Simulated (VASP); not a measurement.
HfS2, 3 atoms in the cell. It takes space group P-3m1 (No. 164, trigonal). The conventional cell has a = 3.640 Å, b = 3.640 Å, c = 6.056 Å, α = 90.00°, β = 90.00°, γ = 120.00°. Within 3.4 Å of Hf (site symmetry -3m) lie 6 S at 2.54 Å. Within 3.4 Å of S (site symmetry 3m) lie 3 Hf at 2.54 Å. 

```yaml
Program: VASP 6.6.1
Task: band structure
Functional: SCAN
Potentials_or_basis: VASP PAW PBE potentials, release 64 (Hf_pv, S)
Cutoff: 300 eV
k_mesh: 6 × 6 × 3
Occupations: gaussian, width 0.03 eV
Spin: no spin polarisation
Tolerance_level: standard
Purpose: bands
Route: KPOINTS_OPT
Further_INCAR_settings: ALGO = Normal; EDIFF = 1e-06; NBANDS = 24
```

Potentials or basis: VASP PAW PBE potentials, release 64 (Hf_pv, S).

Command:

```bash
$ cat potpaw_PBE.64/Hf_pv/POTCAR potpaw_PBE.64/S/POTCAR > POTCAR
$ mpirun -np 1 vasp_std > vasp.out
```

Hardware: 1 thread of Intel(R) Xeon(R) Platinum 8559C (Emerald Rapids), on a shared host.

Problem. Estimate the wall time of this run.

Solution. Run time: 2.2 min on 1 thread of Intel(R) Xeon(R) Platinum 8559C (Emerald Rapids), with other jobs on the host, peak memory 0.16 GiB. Counts: k points 17.
